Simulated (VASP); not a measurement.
# Y3As2 (an interface model) in VASP: single point with LDA

Aim: the single point of Y3As2 (an interface model) with LDA.

Program: VASP 6.6.1. These are calculated values, not measurements. Logs are shortened: lines on timing, memory, paths and dates and some standing lists are left out, and cuts for length are marked.

**1. The cell of the first run**

The cell holds layers of an interface, 5 atoms: a = 3.513 Å, b = 3.513 Å, c = 23.623 Å, α = 90.00°, β = 90.00°, γ = 120.00°.

**2. Single point, LDA**

Input file INCAR:

```
SYSTEM = Y3As2
PREC = Accurate ; ENCUT = 400
EDIFF = 1E-6 ; ISMEAR = 1
SIGMA = 0.1 ; LREAL = .FALSE.
LASPH = .TRUE. ; NELM = 120
ALGO = Normal ; ISIF = 2
LWAVE = .FALSE. ; LCHARG = .FALSE.
LDIPOL = .TRUE. ; IDIPOL = 3
DIPOL = 0.5 0.5 0.520 ; GGA = CA
NBANDS = 30 ; GGA_COMPAT = .FALSE.
NELMDL = -8
```

Input file KPOINTS:

```
regular mesh
0
G
  12 12 1
  0 0 0
```

Input file POSCAR:

```
Y3As2
1.0
    3.5128969272      0.0000000000      0.0000000000
   -1.7564484636      3.0422579798      0.0000000000
    0.0000000000      0.0000000000     23.6230301333
Y As
3 2
Direct
    0.6666666667      0.3333333333      0.2963210037
    0.3333333333      0.6666666667      0.4108606363
    0.6666666667      0.3333333333      0.5297353536
    0.6666666667      0.3333333333      0.6520749652
    0.0000000000      1.0000000000      0.7108740044
```

Potentials or basis: VASP PAW LDA potentials, release 64 (Y_sv, As).

Launch:

```
$ cat potpaw_LDA.64/Y_sv/POTCAR potpaw_LDA.64/As/POTCAR > POTCAR
$ mpirun -np 1 vasp_std > vasp.out
```

OUTCAR:

```text
SYSTEM = Y3As2
   PREC = Accurate
   ENCUT = 400
   EDIFF = 1E-6
   ISMEAR = 1
   LREAL = .FALSE.
   LASPH = .TRUE.
   NELM = 120
   ISIF = 2
   GGA = CA
   NELMDL = -8

 ion  position               nearest neighbor table
   1  0.667  0.333  0.296-   2 3.38   2 3.38   2 3.38
   2  0.333  0.667  0.411-   1 3.38   1 3.38   1 3.38   3 3.46   3 3.46   3 3.46
   3  0.667  0.333  0.530-   4 2.89   2 3.46   2 3.46   2 3.46
   4  0.667  0.333  0.652-   5 2.46   5 2.46   5 2.46   3 2.89
   5  0.000  0.000  0.711-   4 2.46   4 2.46   4 2.46

  LATTYP: Found a hexagonal cell.
 ALAT       =     3.5128969272
 C/A-ratio  =     6.7246579171

  Lattice vectors:

 A1 = (   3.5128969272,   0.0000000000,   0.0000000000)
 A2 = (  -1.7564484636,   3.0422579798,   0.0000000000)
 A3 = (   0.0000000000,   0.0000000000,  23.6230301333)

Analysis of symmetry for initial positions (statically):
=====================================================================
 Subroutine PRICEL returns:
 Original cell was already a primitive cell.

 Routine SETGRP: Setting up the symmetry group for a
 hexagonal supercell.

 Subroutine GETGRP returns: Found  6 space group operations
 (whereof  6 operations were pure point group operations)
 out of a pool of 24 trial point group operations.

The static configuration has the point symmetry C_3v.

Analysis of symmetry for dynamics (positions and initial velocities):
=====================================================================
 Subroutine PRICEL returns:
 Original cell was already a primitive cell.

 Routine SETGRP: Setting up the symmetry group for a
 hexagonal supercell.

 Subroutine GETGRP returns: Found  6 space group operations
 (whereof  6 operations were pure point group operations)
 out of a pool of 24 trial point group operations.

The dynamic configuration has the point symmetry C_3v.

 Subroutine INISYM returns: Found  6 space group operations
 (whereof  6 operations are pure point group operations),
 and found     1 'primitive' translations

----------------------------------------------------------------------------------------

                                     Primitive cell

  volume of cell :     252.4626

  direct lattice vectors                    reciprocal lattice vectors
     3.512896927  0.000000000  0.000000000     0.284665341  0.164351611  0.000000000
    -1.756448464  3.042257980  0.000000000     0.000000000  0.328703222  0.000000000
     0.000000000  0.000000000 23.623030133     0.000000000  0.000000000  0.042331572

  length of vectors
     3.512896927  3.512896927 23.623030133     0.328703222  0.328703222  0.042331572

  position of ions in fractional coordinates (direct lattice)
     0.666666667  0.333333333  0.296321004
     0.333333333  0.666666667  0.410860636
     0.666666667  0.333333333  0.529735354
     0.666666667  0.333333333  0.652074965
     0.000000000  0.000000000  0.710874004

  ion indices of the primitive-cell ions
   primitive index   ion index
                 1           1
                 2           2
                 3           3
                 4           4
                 5           5

----------------------------------------------------------------------------------------

 KPOINTS: regular mesh

Automatic generation of k-mesh.
 Grid dimensions read from file:
 generate k-points for:   12   12    1

 Generating k-lattice:

  Cartesian coordinates                     Fractional coordinates (reciprocal lattice)
     0.023722112  0.013695968  0.000000000     0.083333333 -0.000000000  0.000000000
     0.000000000  0.027391935  0.000000000     0.000000000  0.083333333  0.000000000
     0.000000000  0.000000000  0.042331572     0.000000000  0.000000000  1.000000000

  Length of vectors
     0.027391935  0.027391935  0.042331572

  Shift w.r.t. Gamma in fractional coordinates (k-lattice)
     0.000000000  0.000000000  0.000000000

 Subroutine IBZKPT returns following result:
 ===========================================

 Found     19 irreducible k-points:

 Following reciprocal coordinates:
            Coordinates               Weight
  0.000000  0.000000  0.000000      1.000000
  0.083333 -0.000000  0.000000      6.000000
  0.166667  0.000000  0.000000      6.000000
  0.250000 -0.000000  0.000000      6.000000
  0.333333 -0.000000  0.000000      6.000000
  0.416667  0.000000  0.000000      6.000000
[... 11 lines left out ...]
  0.333333  0.250000  0.000000     12.000000
  0.333333  0.333333  0.000000      2.000000
   k-points           NKPTS =     19   k-points in BZ     NKDIM =     19   number of bands    NBANDS=     30
   number of dos      NEDOS =    301   number of ions     NIONS =      5
   total plane-waves  NPLWV =  92160
   dimension x,y,z NGX =    24 NGY =   24 NGZ =  160
   dimension x,y,z NGXF=    48 NGYF=   48 NGZF=  320
   ions per type =               3   2
   NGX,Y,Z   is equivalent  to a cutoff of  11.36, 11.36, 11.26 a.u.
   NGXF,Y,Z  is equivalent  to a cutoff of  22.72, 22.72, 22.52 a.u.
 SYSTEM =  Y3As2
   PREC   = accura    normal or accurate (medium, high low for compatibility)
   ISTART =      0    job   : 0-new  1-cont  2-samecut
   ICHARG =      2    charge: 1-file 2-atom 10-const
   ISPIN  =      1    spin polarized calculation?
   LNONCOLLINEAR =      F non collinear calculations
   LSORBIT =      F    spin-orbit coupling
   LASPH  =      T    aspherical Exc in radial PAW
   ENCUT  =  400.0 eV  29.40 Ry    5.42 a.u.   5.73  5.73 38.52*2*pi/ulx,y,z
   NELM   =    120;   NELMIN=  2; NELMDL= -8     # of ELM steps
   EDIFF  = 0.1E-05   stopping-criterion for ELM
   LREAL  =      F    real-space projection
   EDIFFG = 0.1E-04   stopping-criterion for IOM
   NSW    =      0    number of steps for IOM
   IBRION =     -1    ionic relax: 0-MD 1-quasi-New 2-CG
   NFREE  =      0    steps in history (QN), initial steepest desc. (CG)
   ISIF   =      2    stress and relaxation
   ISYM   =      2    0-nonsym 1-usesym 2-fastsym
   POTIM  = 0.5000    time-step for ionic-motion
   TEBEG  =    0.0;   TEEND  =   0.0 temperature during run
   PSTRESS=    0.0 pullay stress
   NELECT =      43.0000    total number of electrons
   NUPDOWN=      -1.0000    fix difference up-down
   EMIN   =  10.00;   EMAX   =-10.00  energy-range for DOS
   EFERMI =   0.00;   METHOD = LEGACY
   ISMEAR =     1;   SIGMA  =   0.10  broadening in eV -4-tet -1-fermi 0-gaus
   EFERMI_NEDOS =   21; number of points for ismear=-14 and -15
   IALGO  =     38    algorithm
   IMIX   =      4    mixing-type and parameters
     AMIX     =   0.40;   BMIX     =  1.00
     AMIX_MAG =   1.60;   BMIX_MAG =  1.00
  volume/ion in A,a.u.               =      50.49       340.74
  Fermi-wavevector in a.u.,A,eV,Ry     =   0.907469  1.714868 11.204406  0.823501
  Thomas-Fermi vector in A             =   2.031280
   LORBIT       =      0    0 simple, 1 ext, 2 COOP (PROOUT), +10 PAW based schemes
   GGA     = CA    functional components
   LHFCALC =     F    Hartree Fock is set to
   AEXX    =    0.0000 exact exchange contribution
   IVDW    =     0    specifies the selected vdW correction
   LEPSILON=     F    determine dielectric tensor
   LRPA    =     F    only Hartree local field effects (RPA)
 non-spin polarized calculation
 Methfessel and Paxton  Order N= 1 SIGMA  =   0.10
  energy-cutoff  :      400.00
  volume of cell :      252.46
 maximum number of plane-waves:      4603
 NGX is ok and might be reduce to    24
   NGX = 11   NGY = 11   NGZ = 77

 dipolmoment           0.000000      0.000000     -0.108949 electrons x Angstroem

 number of electron      43.0000008 magnetization

 dipolmoment           0.000000      0.000000      0.067357 electrons x Angstroem

 Free energy of the ion-electron system (eV)
  ---------------------------------------------------
  ext. energy  EPLUGINS =         0.00000000
  ---------------------------------------------------
  free energy    TOTEN  =       -30.55745616 eV

  energy without entropy =      -30.56510888  energy(sigma->0) =      -30.56000706

 E-fermi :   0.2843     XC(G=0):  -5.9920

 val. band max:        0.2565865947   @ k =   0.2500  -0.0000   0.0000
 cond. band min:       0.3042215657   @ k =   0.1667   0.1667   0.0000
 fundamental gap:      0.0476349710
 Fermi energy:         0.2843153703

 k-point     1 :       0.0000    0.0000    0.0000
  band No.  band energies     occupation
      1     -42.3264      2.00000
      2     -42.1331      2.00000
      3     -41.7074      2.00000
      4     -22.5973      2.00000
      5     -22.3573      2.00000
      6     -22.1577      2.00000
[... 22 lines left out ...]
     29       2.4434      0.00000
     30       2.4434      0.00000

 k-point     2 :       0.0833   -0.0000    0.0000
  band No.  band energies     occupation
      1     -42.3225      2.00000
      2     -42.1292      2.00000
      3     -41.7037      2.00000
      4     -22.5878      2.00000
      5     -22.3531      2.00000
      6     -22.1966      2.00000
[... 22 lines left out ...]
     29       2.3795      0.00000
     30       2.5661      0.00000

 k-point     3 :       0.1667    0.0000    0.0000
  band No.  band energies     occupation
      1     -42.3118      2.00000
      2     -42.1185      2.00000
      3     -41.6937      2.00000
      4     -22.5628      2.00000
      5     -22.3480      2.00000
      6     -22.2931      2.00000
[... 22 lines left out ...]
     29       2.5871      0.00000
     30       2.8955      0.00000

 k-point     4 :       0.2500   -0.0000    0.0000
  band No.  band energies     occupation
      1     -42.2971      2.00000
      2     -42.1038      2.00000
      3     -41.6799      2.00000
      4     -22.5346      2.00000
      5     -22.4421      2.00000
      6     -22.3185      2.00000
[... 451 lines left out ...]
     29       2.7638      0.00000
     30       2.9446      0.00000

 k-point    18 :       0.3333    0.2500    0.0000
  band No.  band energies     occupation
      1     -42.2622      2.00000
      2     -42.0689      2.00000
      3     -41.6472      2.00000
      4     -22.6143      2.00000
      5     -22.4707      2.00000
      6     -22.4562      2.00000
[... 22 lines left out ...]
     29       2.7554      0.00000
     30       3.1385      0.00000

 k-point    19 :       0.3333    0.3333    0.0000
  band No.  band energies     occupation
      1     -42.2603      2.00000
      2     -42.0670      2.00000
      3     -41.6453      2.00000
      4     -22.5587      2.00000
      5     -22.5364      2.00000
      6     -22.4565      2.00000
[... 22 lines left out ...]
     29       2.9359      0.00000
     30       3.0769      0.00000

------------------------ aborting loop because EDIFF is reached ----------------------------------------

 vacuum level on the upper side and lower side of the slab       (xc-potential included)         0.338        -0.830

  FORCE on cell =-STRESS in cart. coord.  units (eV):
  Direction    XX          YY          ZZ          XY          YZ          ZX
  --------------------------------------------------------------------------------------
  -------------------------------------------------------------------------------------
  Total       -0.3252270     -0.3252270      0.0995176      0.0000000     -0.0000000     -0.0000000
  in kB       -2.0639543     -2.0639543      0.6315586      0.0000000     -0.0000000     -0.0000000
  external PRESSURE =      -1.1654500 kB  Pullay stress =       0.0000000 kB

 VOLUME and BASIS-vectors are now :
 -----------------------------------------------------------------------------
  energy-cutoff  :      400.00
  volume of cell :      252.46
      direct lattice vectors                 reciprocal lattice vectors
     3.512896927  0.000000000  0.000000000     0.284665341  0.164351611  0.000000000
    -1.756448464  3.042257980  0.000000000     0.000000000  0.328703222  0.000000000
     0.000000000  0.000000000 23.623030133     0.000000000  0.000000000  0.042331572

 POSITION                                       TOTAL-FORCE (eV/Angst)
 -----------------------------------------------------------------------------------
      1.75645      1.01409      7.00000        -0.000000      0.000000      0.010330
     -0.00000      2.02817      9.70577        -0.000000      0.000000     -0.005818
      1.75645      1.01409     12.51395         0.000000      0.000000     -0.007481
      1.75645      1.01409     15.40399        -0.000000      0.000000     -0.106274
      0.00000      0.00000     16.79300         0.000000     -0.000000      0.109242
 -----------------------------------------------------------------------------------
    total drift:                               -0.000000      0.000000     -0.000585

  FREE ENERGIE OF THE ION-ELECTRON SYSTEM (eV)
  ---------------------------------------------------
  free  energy   TOTEN  =       -30.5574561567 eV

  energy  without entropy=      -30.5651088763  energy(sigma->0) =      -30.56000706

 vacuum level on the upper side and lower side of the slab         4.629         3.429
```

Wall time 4.4 min (1 thread of Intel Xeon 8481C, shared host); peak memory 0.29 GiB.

Results:

```yaml
Free_energy: -30.5575 eV
Largest_force: 0.109 eV/Å
Band_gap_on_the_k_mesh: zero (an odd number of electrons rules out a gap without spin polarisation)
```

Forces on the atoms (eV/Å):
```
Y    0.000  0.000  0.010
Y    0.000  0.000 -0.006
Y    0.000  0.000 -0.007
As   0.000  0.000 -0.106
As   0.000  0.000  0.109
```

The gap in the log of VASP goes by the Fermi energy; the results here count the filled bands.